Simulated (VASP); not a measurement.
# RbCl (Fm-3m) in VASP: single point with PBE0

Aim: the single point of RbCl with PBE0.

Program: VASP 6.6.1. These are calculated values, not measurements. Logs are shortened: lines on timing, memory, paths and dates and some standing lists are left out, and cuts for length are marked.

## 1. The cell of the first run

It takes space group Fm-3m (No. 225, cubic). Conventional cell: a = 6.613 Å, b = 6.613 Å, c = 6.613 Å, α = 90.00°, β = 90.00°, γ = 90.00°. Within 4.3 Å of Rb (site symmetry m-3m) lie 6 Cl at 3.31 Å. Within 4.3 Å of Cl (site symmetry m-3m) lie 6 Rb at 3.31 Å.

## 2. Single point, PBE0

POSCAR reads:

```
RbCl
1.0
    0.0000000000      3.3064195300      3.3064195300
    3.3064195300      0.0000000000      3.3064195300
    3.3064195300      3.3064195300      0.0000000000
Rb Cl
1 1
Direct
    0.0000000000      0.0000000000      0.0000000000
    0.5000000000      0.5000000000      0.5000000000
```

INCAR.step1 reads:

```
PREC     = Accurate       # precision mode
ENCUT    = 400            # plane-wave cutoff, eV
EDIFF    = 1E-5           # SCF threshold, eV
ISMEAR   = -1             # smearing method
SIGMA    = 0.02           # smearing width, eV
LREAL    = F              # projectors in reciprocal space
LASPH    = T              # aspherical terms in the spheres
NELM     = 120            # most SCF steps
ALGO     = Normal         # electronic algorithm
ISIF     = 2              # what is computed and relaxed
LWAVE    = T              # write WAVECAR
LCHARG   = F              # write CHGCAR
NBANDS   = 15             # bands
GGA      = PE             # functional
GGA_COMPAT= F
```

INCAR.step2 reads:

```
PREC     = Accurate       # precision mode
ENCUT    = 400            # plane-wave cutoff, eV
EDIFF    = 1E-6           # SCF threshold, eV
ISMEAR   = -1             # smearing method
SIGMA    = 0.02           # smearing width, eV
LREAL    = F              # projectors in reciprocal space
LASPH    = T              # aspherical terms in the spheres
NELM     = 120            # most SCF steps
ALGO     = Normal         # electronic algorithm
ISIF     = 2              # what is computed and relaxed
LWAVE    = F              # write WAVECAR
LCHARG   = F              # write CHGCAR
GGA      = PE             # functional
LHFCALC  = T              # exact exchange
AEXX     = 0.25           # exact-exchange fraction
PRECFOCK = Normal       
NBANDS   = 15             # bands
ISTART   = 1            
GGA_COMPAT= F
```

KPOINTS reads:

```
Automatic mesh
0
Gamma
  6 6 6
```

Potentials or basis: VASP PAW PBE potentials, release 64 (Rb_sv, Cl).

Launch:

```console
$ cat potpaw_PBE.64/Rb_sv/POTCAR potpaw_PBE.64/Cl/POTCAR > POTCAR
$ cp INCAR.step1 INCAR
$ mpirun -np 1 vasp_std > vasp.out
$ cp INCAR.step2 INCAR
$ mpirun -np 1 vasp_std > vasp.out
```

OUTCAR:

```text
PREC = Accurate
   ENCUT = 400
   EDIFF = 1E-6
   ISMEAR = -1
   LREAL = F
   LASPH = T
   NELM = 120
   ISIF = 2
   GGA = PE
   LHFCALC = T
   AEXX = 0.25
   PRECFOCK = Normal
   ISTART = 1

 ion  position               nearest neighbor table
   1  0.000  0.000  0.000-   2 3.31   2 3.31   2 3.31   2 3.31   2 3.31   2 3.31
   2  0.500  0.500  0.500-   1 3.31   1 3.31   1 3.31   1 3.31   1 3.31   1 3.31

  LATTYP: Found a face centered cubic cell.
 ALAT       =     6.6128390600

  Lattice vectors:

 A1 = (   0.0000000000,   3.3064195300,   3.3064195300)
 A2 = (   3.3064195300,   0.0000000000,   3.3064195300)
 A3 = (   3.3064195300,   3.3064195300,   0.0000000000)

Analysis of symmetry for initial positions (statically):
=====================================================================
 Subroutine PRICEL returns:
 Original cell was already a primitive cell.

 Routine SETGRP: Setting up the symmetry group for a
 face centered cubic supercell.

 Subroutine GETGRP returns: Found 48 space group operations
 (whereof 48 operations were pure point group operations)
 out of a pool of 48 trial point group operations.

The static configuration has the point symmetry O_h .

Analysis of symmetry for dynamics (positions and initial velocities):
=====================================================================
 Subroutine PRICEL returns:
 Original cell was already a primitive cell.

 Routine SETGRP: Setting up the symmetry group for a
 face centered cubic supercell.

 Subroutine GETGRP returns: Found 48 space group operations
 (whereof 48 operations were pure point group operations)
 out of a pool of 48 trial point group operations.

The dynamic configuration has the point symmetry O_h .

 Subroutine INISYM returns: Found 48 space group operations
 (whereof 48 operations are pure point group operations),
 and found     1 'primitive' translations

----------------------------------------------------------------------------------------

                                     Primitive cell

  volume of cell :      72.2943

  direct lattice vectors                    reciprocal lattice vectors
     0.000000000  3.306419530  3.306419530    -0.151220980  0.151220980  0.151220980
     3.306419530  0.000000000  3.306419530     0.151220980 -0.151220980  0.151220980
     3.306419530  3.306419530  0.000000000     0.151220980  0.151220980 -0.151220980

  length of vectors
     4.675983342  4.675983342  4.675983342     0.261922420  0.261922420  0.261922420

  position of ions in fractional coordinates (direct lattice)
     0.000000000  0.000000000  0.000000000
     0.500000000  0.500000000  0.500000000

  ion indices of the primitive-cell ions
   primitive index   ion index
                 1           1
                 2           2

----------------------------------------------------------------------------------------

 KPOINTS: Automatic mesh

Automatic generation of k-mesh.
 Grid dimensions read from file:
 generate k-points for:    6    6    6

 Generating k-lattice:

  Cartesian coordinates                     Fractional coordinates (reciprocal lattice)
    -0.025203497  0.025203497  0.025203497     0.166666667  0.000000000  0.000000000
     0.025203497 -0.025203497  0.025203497     0.000000000  0.166666667  0.000000000
     0.025203497  0.025203497 -0.025203497     0.000000000  0.000000000  0.166666667

  Length of vectors
     0.043653737  0.043653737  0.043653737

  Shift w.r.t. Gamma in fractional coordinates (k-lattice)
     0.000000000  0.000000000  0.000000000

 Subroutine IBZKPT returns following result:
 ===========================================

 Found     16 irreducible k-points:

 Following reciprocal coordinates:
            Coordinates               Weight
  0.000000  0.000000  0.000000      1.000000
  0.166667  0.000000  0.000000      8.000000
  0.333333  0.000000  0.000000      8.000000
  0.500000  0.000000  0.000000      4.000000
  0.166667  0.166667  0.000000      6.000000
  0.333333  0.166667  0.000000     24.000000
[... 8 lines left out ...]
 -0.333333  0.333333  0.166667     24.000000
 -0.333333  0.500000  0.166667     12.000000
   k-points           NKPTS =     16   k-points in BZ     NKDIM =    216   number of bands    NBANDS=     15
   number of dos      NEDOS =    301   number of ions     NIONS =      2
   total plane-waves  NPLWV =  32768
   dimension x,y,z NGX =    32 NGY =   32 NGZ =   32
   dimension x,y,z NGXF=    64 NGYF=   64 NGZF=   64
   ions per type =               1   1
   NGX,Y,Z   is equivalent  to a cutoff of  11.38, 11.38, 11.38 a.u.
   NGXF,Y,Z  is equivalent  to a cutoff of  22.75, 22.75, 22.75 a.u.
 SYSTEM =  unknown system
   PREC   = accura    normal or accurate (medium, high low for compatibility)
   ISTART =      1    job   : 0-new  1-cont  2-samecut
   ICHARG =      0    charge: 1-file 2-atom 10-const
   ISPIN  =      1    spin polarized calculation?
   LNONCOLLINEAR =      F non collinear calculations
   LSORBIT =      F    spin-orbit coupling
   LASPH  =      T    aspherical Exc in radial PAW
   ENCUT  =  400.0 eV  29.40 Ry    5.42 a.u.   7.63  7.63  7.63*2*pi/ulx,y,z
   NELM   =    120;   NELMIN=  2; NELMDL=  0     # of ELM steps
   EDIFF  = 0.1E-05   stopping-criterion for ELM
   LREAL  =      F    real-space projection
   EDIFFG = 0.1E-04   stopping-criterion for IOM
   NSW    =      0    number of steps for IOM
   IBRION =     -1    ionic relax: 0-MD 1-quasi-New 2-CG
   NFREE  =      0    steps in history (QN), initial steepest desc. (CG)
   ISIF   =      2    stress and relaxation
   ISYM   =      3    0-nonsym 1-usesym 2-fastsym
   POTIM  = 0.5000    time-step for ionic-motion
   TEBEG  =    0.0;   TEEND  =   0.0 temperature during run
   PSTRESS=    0.0 pullay stress
   NELECT =      16.0000    total number of electrons
   NUPDOWN=      -1.0000    fix difference up-down
   EMIN   =  10.00;   EMAX   =-10.00  energy-range for DOS
   EFERMI =   0.00;   METHOD = LEGACY
   ISMEAR =    -1;   SIGMA  =   0.02  broadening in eV -4-tet -1-fermi 0-gaus
   EFERMI_NEDOS =   21; number of points for ismear=-14 and -15
   IALGO  =     38    algorithm
   IMIX   =      1    mixing-type and parameters
     AMIX     =   0.40;   BMIX     =  1.00
     AMIX_MAG =   1.60;   BMIX_MAG =  1.00
  volume/ion in A,a.u.               =      36.15       243.93
  Fermi-wavevector in a.u.,A,eV,Ry     =   0.990255  1.871310 13.341930  0.980604
  Thomas-Fermi vector in A             =   2.121912
   LORBIT       =      0    0 simple, 1 ext, 2 COOP (PROOUT), +10 PAW based schemes
   GGA     = PE    functional components
   LHFCALC =     T    Hartree Fock is set to
   PRECFOCK=normal    Normal, Fast or Accurate (Low or Medium for compatibility)
   ENCUT4O =  -1.0   cutoff for four orbital integrals eV
   NKREDX  =     1    reduce k-point grid by
   NKREDY  =     1    reduce k-point grid by
   NKREDZ  =     1    reduce k-point grid by
   AEXX    =    0.2500 exact exchange contribution
   HFSCREEN=    0.0000 screening length (either q_TF or 0.3 A-1)
   HFSCREENC=   0.0000 screening length for correlation (either q_TF or 0.3 A-1)
   ENCUTFOCK=  -1.0 apply spherical cutoff to Coloumb kernel
   IVDW    =     0    specifies the selected vdW correction
   LEPSILON=     F    determine dielectric tensor
   LRPA    =     F    only Hartree local field effects (RPA)
 non-spin polarized calculation
  energy-cutoff  :      400.00
  volume of cell :       72.29
 maximum number of plane-waves:      1363
 NGX is ok and might be reduce to    32

 number of electron      16.0000002 magnetization

 Free energy of the ion-electron system (eV)
  ---------------------------------------------------
  ext. energy  EPLUGINS =         0.00000000
  ---------------------------------------------------
  free energy    TOTEN  =        -8.25603170 eV

  energy without entropy =       -8.25603170  energy(sigma->0) =       -8.25603170

 E-fermi :  -2.7757     XC(G=0):  -5.7359

 val. band max:       -3.3183579188   @ k =   0.0000   0.0000   0.0000
 cond. band min:       3.6714517689   @ k =   0.0000   0.0000   0.0000
 fundamental gap:      6.9898096878
 Fermi energy:        -2.7757334234

 k-point     1 :       0.0000    0.0000    0.0000
  band No.  band energies     occupation
      1     -28.8564      2.00000
      2     -16.4695      2.00000
      3     -11.7294      2.00000
      4     -11.7294      2.00000
      5     -11.7294      2.00000
      6      -3.3184      2.00000
      7      -3.3184      2.00000
      8      -3.3184      2.00000
      9       3.6715      0.00000
     10       6.8501      0.00000
     11       6.8501      0.00000
     12       6.8501      0.00000
     13       7.9154      0.00000
     14       7.9154      0.00000
     15      10.7268      0.00000

 k-point     2 :       0.1667    0.0000    0.0000
  band No.  band energies     occupation
      1     -28.8523      2.00000
      2     -16.4827      2.00000
      3     -11.7315      2.00000
      4     -11.7315      2.00000
      5     -11.7221      2.00000
      6      -3.5723      2.00000
      7      -3.4093      2.00000
      8      -3.4093      2.00000
      9       4.2963      0.00000
     10       6.6361      0.00000
     11       7.2076      0.00000
     12       7.2076      0.00000
     13       8.3337      0.00000
     14       8.3337      0.00000
     15      11.8486      0.00000

 k-point     3 :       0.3333    0.0000    0.0000
  band No.  band energies     occupation
      1     -28.8440      2.00000
      2     -16.5089      2.00000
      3     -11.7356      2.00000
      4     -11.7356      2.00000
      5     -11.7081      2.00000
      6      -4.0082      2.00000
      7      -3.5828      2.00000
      8      -3.5828      2.00000
      9       5.6503      0.00000
     10       6.5919      0.00000
     11       8.1978      0.00000
     12       8.1978      0.00000
     13       9.3873      0.00000
     14       9.3873      0.00000
     15      11.8403      0.00000
[... 199 lines left out ...]
 k-point    15 :      -0.3333    0.3333    0.1667
  band No.  band energies     occupation
      1     -28.8363      2.00000
      2     -16.4671      2.00000
      3     -11.8695      2.00000
      4     -11.8627      2.00000
      5     -11.7171      2.00000
      6      -3.8768      2.00000
      7      -3.6009      2.00000
      8      -3.5960      2.00000
      9       6.4498      0.00000
     10       6.5383      0.00000
     11       8.4705      0.00000
     12       8.5050      0.00000
     13      10.0147      0.00000
     14      10.6969      0.00000
     15      11.0215      0.00000

 k-point    16 :      -0.3333    0.5000    0.1667
  band No.  band energies     occupation
      1     -28.8352      2.00000
      2     -16.4408      2.00000
      3     -11.9514      2.00000
      4     -11.8721      2.00000
      5     -11.7446      2.00000
      6      -3.6901      2.00000
      7      -3.6244      2.00000
      8      -3.5095      2.00000
      9       5.6565      0.00000
     10       7.3305      0.00000
     11       7.6678      0.00000
     12       8.7927      0.00000
     13       9.8931      0.00000
     14      10.8497      0.00000
     15      11.2362      0.00000

------------------------ aborting loop because EDIFF is reached ----------------------------------------

  FORCE on cell =-STRESS in cart. coord.  units (eV):
  Direction    XX          YY          ZZ          XY          YZ          ZX
  --------------------------------------------------------------------------------------
  -------------------------------------------------------------------------------------
  Total        0.1338924      0.1338924      0.1338924      0.0000000      0.0000000      0.0000000
  in kB        2.9673087      2.9673087      2.9673087      0.0000000      0.0000000      0.0000000
  external PRESSURE =       2.9673087 kB  Pullay stress =       0.0000000 kB

 VOLUME and BASIS-vectors are now :
 -----------------------------------------------------------------------------
  energy-cutoff  :      400.00
  volume of cell :       72.29
      direct lattice vectors                 reciprocal lattice vectors
     0.000000000  3.306419530  3.306419530    -0.151220980  0.151220980  0.151220980
     3.306419530  0.000000000  3.306419530     0.151220980 -0.151220980  0.151220980
     3.306419530  3.306419530  0.000000000     0.151220980  0.151220980 -0.151220980

 POSITION                                       TOTAL-FORCE (eV/Angst)
 -----------------------------------------------------------------------------------
      0.00000      0.00000      0.00000         0.000000      0.000000      0.000000
      3.30642      3.30642      3.30642        -0.000000     -0.000000     -0.000000
 -----------------------------------------------------------------------------------
    total drift:                                0.000000     -0.000000     -0.000000

  FREE ENERGIE OF THE ION-ELECTRON SYSTEM (eV)
  ---------------------------------------------------
  free  energy   TOTEN  =        -8.2560316988 eV

  energy  without entropy=       -8.2560316988  energy(sigma->0) =       -8.25603170
```

It took 27 min on 1 thread of Oxide Virtual Turin-like, shared host; peak memory 0.17 GiB.

Results:

```yaml
Free_energy: -8.2560 eV
Pressure: 0.3 GPa
Band_gap_on_the_k_mesh: 6.99 eV
```

Caveat: the PAW data sets were made with another functional, which shifts forces and pressure a little.
